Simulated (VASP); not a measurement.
Input of a VASP 6.6.1 run:

File INCAR:

```
SYSTEM = Sn4HI8
  PREC = Accurate
  ENCUT = 400
  EDIFF = 1E-6
  ISMEAR = -1
  SIGMA = 0.02
  LREAL = .FALSE.
  LASPH = .TRUE.
  NELM = 120
  ALGO = Normal
  ISIF = 2
  LWAVE = .FALSE.
  LCHARG = .FALSE.
  GGA = PS
  NBANDS = 68
  NELECT = 112.0
  GGA_COMPAT = .FALSE.
```

File KPOINTS:

```
Automatic mesh
0
G
  1 1 1
  0 0 0
```

The input POSCAR:

```
Sn4HI8
1.0
    7.5838790000      0.0000000000      0.0000000000
    0.0000000000      7.5838790000      0.0000000000
    0.0000000000      0.0000000000      9.2389150000
Sn I H
4 8 1
Direct
    0.0315933311      0.0507392062     -0.0470726270
    0.3306223636      0.3286576698      0.2420522323
    0.0134232099      0.0641360444      0.5145301153
    0.5302695362      0.5788198889      0.7752317236
    0.3207857087      0.3108699387     -0.0801068091
    0.6420329227      0.6832783065      0.0570196825
    0.9052755193      0.2936887574      0.2455807852
    0.2203357939      0.8965332912      0.2514364511
    0.3552799300      0.2807666103      0.5611264959
    0.6396858389      0.6504586901      0.4741032903
    0.7692633282      0.2445977843      0.7517874123
    0.1390976834      0.8020302012      0.7542227632
    0.6608095936      0.6336598988      0.2683540221
```

Potentials or basis: VASP PAW PBE potentials, release 64 (Sn_d, I, H).

Command:

```bash
$ cat potpaw_PBE.64/Sn_d/POTCAR potpaw_PBE.64/I/POTCAR potpaw_PBE.64/H/POTCAR > POTCAR
$ mpirun -np 1 vasp_gam > vasp.out
```

Estimate the largest force.

1.518 eV/Å.

Forces in eV/Å, atoms in the order of the input:
```
Sn  -0.815  0.343  1.234
Sn  -0.296 -0.307  0.267
Sn  -0.014 -0.058 -0.591
Sn   0.685  0.704 -0.407
I   -0.165 -0.247  0.331
I   -0.028 -0.225  0.553
I    0.223  0.210  0.092
I    0.389  0.325 -0.036
I   -0.873 -0.044 -0.322
I    0.132  0.297 -0.716
I    0.530 -0.359  0.159
I    0.252 -1.007 -0.714
H   -0.021  0.369  0.151
```

Caveat: the k points lie up to 0.83 Å⁻¹ apart, too coarse for converged energies, forces and pressures; the cell carries a net charge on a neutralising background, which shifts energy and pressure; the atoms stand as in a frame of molecular dynamics; the PAW data sets were made with another functional, which shifts forces and pressure a little.

Run time: the PBEsol single point behind this (13 atoms in its input) needed 61 s of wall time on one MPI rank of Intel Xeon 8481C. The host was shared with other jobs, which can slow a run.
